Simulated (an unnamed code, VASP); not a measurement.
## BiTe in VASP and in the unnamed code

```xyz
2
Lattice="0.0000 3.2931 3.1012 3.2931 0.0000 3.1012 3.2931 3.2931 0.0000" Properties=species:S:1:pos:R:3 pbc="T T T"
Bi    0.0000    0.0000    0.0000
Te    3.2931    3.2931    3.1012
```

Change from the starting cell: strain +0.030 along x and y, -0.030 along z, atoms carried along.

Alike in both runs: task single point; functional PBEsol; k mesh 16 × 16 × 16; occupations gaussian, width 0.15 eV; no spin polarisation.

|  | VASP | unnamed code |
| --- | --- | --- |
| version | VASP 6.6.1 | unnamed code |
| potentials or method | VASP PAW PBE potentials, release 64 (Bi_d, Te) | scalar-relativistic, plane waves, PAW |
| plane-wave cutoff (eV) | 500 | 420 |
| valence electrons in the cell | 21 | 31 |

```tsv
	VASP	unnamed code	unnamed code less VASP
gap on the k mesh at the Fermi level (eV)	none	none	-
pressure (GPa)	-1.1	-1.0	+0.02
traceless stress, the component that is largest in VASP (GPa)	3.72	3.71	-0.004
```

VASP's potentials were made for PBE, not for PBEsol. A gap of «none» marks a metal or a gap that the smearing closes. With one functional, cell and mesh, what is left measures potentials, basis and numerics. VASP's potentials hold 21 valence electrons a cell and the unnamed code's 31, so a difference there can come from the potentials and not from the codes.

Neither program's run includes spin-orbit coupling.

Cost of the runs:

- unnamed code: 6.5 s of wall time on 2 threads of an Intel Xeon 6975P-C (Granite Rapids), started by `dft run input.yaml --threads 2 --pin off --max-ram 5120MiB --backend cpu --events-out ev --progress --plain --runs-dir out`.

Each run was timed once on a host shared with other jobs, which can slow it. A run may also have computed things that aren't shown. The unnamed code was a development build.
